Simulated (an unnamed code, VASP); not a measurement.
## Ga: VASP beside the unnamed code

```
CELL_PARAMETERS angstrom
2.22875 -3.73715 0.00000
2.22875 3.73715 0.00000
0.00000 0.00000 4.41386
ATOMIC_POSITIONS crystal
Ga 0.65608 0.34392 0.41452
Ga 0.84392 0.15608 0.91452
Ga 0.34392 0.65608 0.58548
Ga 0.15608 0.84392 0.08548
```

Alike in both runs: functional LDA; k mesh 10 × 10 × 8; occupations gaussian, width 0.1 eV; no spin polarisation.

The unnamed code relaxed the structure, and its values are those at the end. VASP's run is a single point on that final structure, the one shown.

```csv
,VASP,unnamed code
version,VASP 6.6.1,unnamed code
potentials or method,"VASP PAW LDA potentials, release 64 (Ga_d)","scalar-relativistic, plane waves, PAW"
plane-wave cutoff (eV),520,420
valence electrons in the cell,52,52
```

The unnamed code gave:

```
gap on the k mesh at the Fermi level (eV) : none
pressure (GPa)                            : 0.0
```

Problem. Estimate VASP's values.

Solution. gap on the k mesh at the Fermi level (eV): none; pressure (GPa): 0.2.

The unnamed code warns that its potentials were made for another functional, while VASP's fit it. LDA's correlation is that of Perdew and Zunger in VASP and of Perdew and Wang (1992) in the unnamed code. A gap of «none» marks a metal or a gap that the smearing closes.

Time and hardware:

- unnamed code: 44 s of wall time on 5 threads of an Intel Xeon at 2.3 GHz, started by `dft run input.yaml --threads 5 --pin off --max-ram 6144MiB --backend cpu --events-out ev --progress --plain --runs-dir out`.

Each time is that of a single run on a shared host, so it is rough. The unnamed code's time covers its whole relaxation, of 8 steps. The unnamed code was a development build.
